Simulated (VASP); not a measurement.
Here is a VASP 6.6.1 calculation.

INCAR

```
SYSTEM = ZrB2
PREC = Accurate
ENCUT = 500
EDIFF = 1E-6
ISMEAR = 0
SIGMA = 0.1
LREAL = .False.
LASPH = .True.
NELM = 120
ALGO = Normal
ISIF = 2
LWAVE = .False.
LCHARG = .False.
GGA = PE
NBANDS = 16
GGA_COMPAT = .False.
```

File KPOINTS:

```
regular mesh
0
Gamma
  12 12 10
  0 0 0
```

Contents of POSCAR:

```
ZrB2
1.0
    3.0450130400      0.0000000000      0.0000000000
   -1.5225065200      2.6370586475      0.0000000000
    0.0000000000      0.0000000000      3.3806884286
Zr B
1 2
Direct
    0.0000000000      0.0000000000      0.5000000000
    0.3333333333      0.6666666667      0.0000000000
    0.6666666667      0.3333333333      0.0000000000
```

Potentials or basis: VASP PAW PBE potentials, release 64 (Zr_sv, B).

Run with:

```console
$ cat potpaw_PBE.64/Zr_sv/POTCAR potpaw_PBE.64/B/POTCAR > POTCAR
$ mpirun -np 1 vasp_std > vasp.out
```

(1) What does it give for the band gap on the k mesh?

(2) What does it give for the pressure?

Results:

(1) zero (bands 9 and 10 overlap by 1.31 eV).

(2) 39.4 GPa.

Caveat: the cell stands under pressure.

Cost: the PBE single point behind this (3 atoms in its input) took 28 s of wall time on one MPI rank of Intel Xeon 8481C. The host was shared with other jobs, which can slow a run.
